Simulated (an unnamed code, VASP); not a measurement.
One calculation of Ta2N, two programs

```
CELL_PARAMETERS angstrom
3.07218 0.00000 0.00000
-1.53609 2.66059 0.00000
0.00000 0.00000 30.00000
ATOMIC_POSITIONS crystal
Ta 0.33333 0.66667 0.53923
Ta 0.66667 0.33333 0.46077
N 0.00000 0.00000 0.50000
```

Alike in both runs: functional PBE; dispersion D3(BJ); k mesh 9 × 9 × 1; occupations gaussian, width 0.1 eV; no spin polarisation.

The unnamed code relaxed the structure, and its values are those at the end. VASP's run is a single point on that final structure, the one shown.

|  | VASP | unnamed code |
| --- | --- | --- |
| version | VASP 6.6.1 | unnamed code |
| potentials or method | VASP PAW PBE potentials, release 64 (Ta_pv, N) | scalar-relativistic, plane waves, PAW |
| plane-wave cutoff (eV) | 520 | 420 |
| valence electrons in the cell | 27 | 31 |

|  | VASP | unnamed code | unnamed code less VASP |
| --- | --- | --- | --- |
| gap on the k mesh at the Fermi level (eV) | none | none | - |
| rms of the force components (eV/Å) | 0.025 | 0.000 | -0.0255 |

A gap of «none» marks a metal or a gap that the smearing closes. VASP's potentials hold 27 valence electrons a cell and the unnamed code's 31, so a difference there can come from the potentials and not from the codes.

Spin-orbit coupling is off throughout.

Cost of the runs:

- unnamed code: 31 s of wall time on 1 thread of an Intel Xeon 6975P-C (Granite Rapids), started by `dft run input.yaml --threads 1 --pin off --max-ram 3072MiB --backend cpu --events-out ev --progress --plain --runs-dir out`.

Each run was timed once on a shared host, so it is rough. The unnamed code's time covers its whole relaxation, of 10 steps. The unnamed code was a development build. These times show the scale of the cost.
